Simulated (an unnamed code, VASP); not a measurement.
## AlN: VASP beside the unnamed code

The input POSCAR:

```
AlN
1.0
    3.1100000000      0.0000000000      0.0000000000
   -1.5550000000      2.6933390058      0.0000000000
    0.0000000000      0.0000000000     28.0000000000
Al N
1 1
Direct
    0.3333333333      0.6666666667      0.5127500000
    0.6666666667      0.3333333333      0.4872500000
```

INCAR.step1

```
  ALGO = Normal
  DIPOL = 0.5 0.5 0.500
  EDIFF = 1E-5
  ENCUT = 580
  GGA = PE
  GGA_COMPAT = F
  IDIPOL = 3
  ISMEAR = 0
  LASPH = T
  LCHARG = F
  LDIPOL = T
  LREAL = F
  LWAVE = T
  NBANDS = 11
  NELM = 120
  NELMDL = -8
  PREC = Accurate
  SIGMA = 0.02
```

Contents of INCAR.step2:

```
  ALGO = Normal
  DIPOL = 0.5 0.5 0.500
  EDIFF = 1E-6
  ENCUT = 580
  GGA_COMPAT = F
  IDIPOL = 3
  ISIF = 2
  ISMEAR = 0
  ISTART = 1
  LASPH = T
  LCHARG = T
  LDIPOL = T
  LELF = T
  LMIXTAU = T
  LREAL = F
  LVACPOTAV = T
  LVHAR = T
  LWAVE = F
  METAGGA = R2SCAN
  NBANDS = 11
  NELM = 120
  PREC = Accurate
  SIGMA = 0.02
```

KPOINTS

```
k-points
0
Gamma
  9 9 1
```

Input for the unnamed code:

```yaml
crystal:
  lattice:
    - [3.11, 0.0, 0.0]
    - [-1.555, 2.6933390058, 0.0]
    - [0.0, 0.0, 28.0]
  atoms:
    - { symbol: Al, position: [0.3333333333, 0.6666666667, 0.51275] }
    - { symbol: "N", position: [0.6666666667, 0.3333333333, 0.48725] }
  periodic: [true, true, false]
basis:
  ecutwfc: 500
kpoints:
  mp_grid: { grid: [9, 9, 1] }
hamiltonian:
  xc: r2scan
scf:
  occupations: { method: gaussian, width: 0.02 }
output:
  forces: true
  stress: true
  eigenvalues: true
```

Alike in both runs: task single point; functional r2SCAN; k mesh 9 × 9 × 1; occupations gaussian, width 0.02 eV; no spin polarisation.

|  | VASP | unnamed code |
| --- | --- | --- |
| version | VASP 6.6.1 | unnamed code |
| potentials or method | VASP PAW PBE potentials, release 64 (Al, N), cutoff 580 eV | scalar-relativistic, plane waves, PAW |
| valence electrons in the cell | 8 | 8 |

|  | VASP | unnamed code | unnamed code less VASP |
| --- | --- | --- | --- |
| gap on the k mesh at the Fermi level (eV) | 1.14 | 1.14 | -0.002 |
| least direct gap on the mesh (eV) | 1.14 | 1.14 | -0.002 |
| rms of the force components (eV/Å) | 2.797 | 2.790 | -0.0064 |

VASP's potentials were made for PBE, not for r2SCAN. Atom by atom the forces differ by 0.006 eV/Å (rms over components).

How long it took:

|  | VASP | unnamed code |
| --- | --- | --- |
| wall time | not given | 2.3 s |
| run on | 1 core | 4 threads |
| processor | Intel Xeon 6975P-C (Granite Rapids) | Intel Xeon 6975P-C (Granite Rapids) |
| launch command | `mpirun -np 1 vasp_std > vasp.out` | `dft run input.yaml --threads 4 --pin off --max-ram 12288MiB --backend cpu --events-out ev --progress --plain --runs-dir out` |

Each run was timed once on a host shared with other jobs, which can slow it. A run may also have computed things that aren't shown. The unnamed code was a development build. These times show the scale of the cost.
